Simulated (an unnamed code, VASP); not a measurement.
**Two plane-wave programs on Sb**

```
CELL_PARAMETERS angstrom
0.00000 3.45641 3.45641
3.45641 0.00000 3.45641
3.45641 3.45641 0.00000
ATOMIC_POSITIONS crystal
Sb 0.12500 0.12500 0.12500
Sb 0.87500 0.87500 0.87500
```

Alike in both runs: task single point; functional LDA; k mesh 9 × 9 × 9; occupations fermi-dirac, width 0.1 eV; no spin polarisation.

|  | VASP | unnamed code |
| --- | --- | --- |
| version | VASP 6.6.1 | unnamed code |
| potentials or method | VASP PAW LDA potentials, release 64 (Sb), cutoff 520 eV | plane waves (420 eV) with PAW, scalar-relativistic |
| valence electrons in the cell | 10 | 30 |

```tsv
	VASP	unnamed code	unnamed code less VASP
pressure (GPa)	-1.3	-1.4	-0.14
```

LDA's correlation is that of Perdew and Zunger in VASP and of Perdew and Wang (1992) in the unnamed code. VASP's potentials hold 10 valence electrons a cell and the unnamed code's 30, so a difference there can come from the potentials and not from the codes.

Spin-orbit coupling is off throughout.

Time and hardware:

|  | VASP | unnamed code |
| --- | --- | --- |
| wall time | not given | 1.4 s |
| run on | 1 core | 2 threads |
| processor | Intel Xeon 8259CL | Arm Neoverse V2 |
| launch command | `mpirun -np 1 vasp_std > vasp.out` | `dft run input.yaml --threads 2 --pin off --max-ram 5120MiB --backend cpu --events-out ev --progress --plain --runs-dir out` |

Each time is that of a single run on a host shared with other jobs, which can slow it. A run may also have computed things that aren't shown. The unnamed code was a development build. These times show the scale of the cost.
